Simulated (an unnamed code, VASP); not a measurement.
As in VASP and in the unnamed code

```
CELL_PARAMETERS angstrom
-1.67254 1.67254 1.67254
1.67254 -1.67254 1.67254
1.67254 1.67254 -1.67254
ATOMIC_POSITIONS crystal
As 0.00000 0.00000 0.00000
```

Alike in both runs: functional r2SCAN; k mesh 8 × 8 × 8; occupations gaussian, width 0.1 eV; no spin polarisation.

The unnamed code relaxed the structure, and its values are those at the end. VASP's run is a single point on that final structure, the one shown.

```csv
,VASP,unnamed code
version,VASP 6.6.1,unnamed code
potentials or method,"VASP PAW PBE potentials, release 64 (As)","scalar-relativistic, plane waves, PAW"
plane-wave cutoff (eV),520,500
valence electrons in the cell,5,15
```

The unnamed code gave:

* gap on the k mesh at the Fermi level (eV): none
* pressure (GPa): -0.3

Which values does VASP return?

gap on the k mesh at the Fermi level (eV): none; pressure (GPa): -0.4.

VASP's potentials were made for PBE, not for r2SCAN. A gap of «none» marks a metal or a gap that the smearing closes. VASP's potentials hold 5 valence electrons a cell and the unnamed code's 15, so a difference there can come from the potentials and not from the codes.
